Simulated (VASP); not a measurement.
Crystal: P.

```
P
1.0
     1.64774   -5.46504    0.00000
     1.64774    5.46504    0.00000
     0.00000    0.00000    4.54364
P
4
Direct
  0.90414 0.09586 0.58882
  0.09586 0.90414 0.41118
  0.59586 0.40414 0.08882
  0.40414 0.59586 0.91118
```

- Program: VASP 6.6.1
- Task: relaxation of cell and atoms
- Functional: PBE exchange alone
- Potentials or basis: VASP PAW PBE potentials, release 64 (P)
- Cutoff: 600 eV
- k mesh: 8 × 8 × 6
- Occupations: fermi-dirac, width 0.05 eV
- Spin: no spin polarisation

At the start: pressure 12.4 GPa; volume 20.46 Å³/atom.

Question: Where does the relaxation end?

Answer: Over 28 steps the energy falls by 188.1 meV/atom and the volume is 32.66 Å³/atom (+59.7 %); space group Cmce (No. 64, to 0.1 Å) before and after.

The path:
```
step  energy change (eV)  largest force (eV/Å)  pressure (GPa)  volume (Å³)
   1              0.0000                0.7977           12.37        81.83
   2             -0.3951                0.9741           -2.68       101.98
   3             -0.4839                0.5318            0.70        94.94
   4             -0.5331                0.3657            0.52        96.96
   5             -0.5685                0.4197            0.33       100.46
   6             -0.6044                0.3358            0.21       102.17
   7             -0.6692                0.1037           -0.04       107.33
   8             -0.6193                0.4495           -0.08       117.79
   9             -0.6791                0.0875           -0.01       110.17
  10             -0.6926                0.0523            0.19       111.75
  11             -0.6962                0.1977            0.45       113.41
  12             -0.7093                0.1708           -0.07       116.72
  13             -0.7165                0.1791           -0.73       121.68
  14             -0.7299                0.1361           -0.46       122.64
  15             -0.7432                0.1011            0.04       124.18
  16             -0.7283                0.3249            1.22       127.04
  17             -0.7445                0.1398            0.38       124.98
  18             -0.7501                0.0689            0.12       127.86
  19             -0.7502                0.1201           -0.02       129.62
  20             -0.7504                0.0967            0.03       128.98
  21             -0.7520                0.0309           -0.04       130.36
  22             -0.7521                0.0227           -0.03       130.09
  23             -0.7522                0.0051            0.05       129.98
  24             -0.7522                0.0055            0.05       129.98
  25             -0.7523                0.0026            0.04       130.14
  26             -0.7524                0.0076            0.02       130.47
  27             -0.7524                0.0059            0.02       130.40
  28             -0.7524                0.0083           -0.01       130.65
```

Final structure:
```yaml
crystal:
  lattice:
    - [1.72559, -7.41786, 0.00000]
    - [1.72559, 7.41786, 0.00000]
    - [0.00000, 0.00000, 5.10349]
  atoms:
    - { symbol: P, position: [0.92743, 0.07257, 0.59993] }
    - { symbol: P, position: [0.07257, 0.92743, 0.40008] }
    - { symbol: P, position: [0.57257, 0.42743, 0.09992] }
    - { symbol: P, position: [0.42743, 0.57257, 0.90008] }
```

Caveat: the volume moved by over 15 % at a fixed basis, so the end points are rough.

Time and hardware: the VASP run behind this (4 atoms in its input) took 46 min of wall time on one MPI rank of Intel Xeon Platinum 8488C (Sapphire Rapids). The command was `mpirun -np 1 vasp_std > vasp.out`. The host was shared with other jobs.
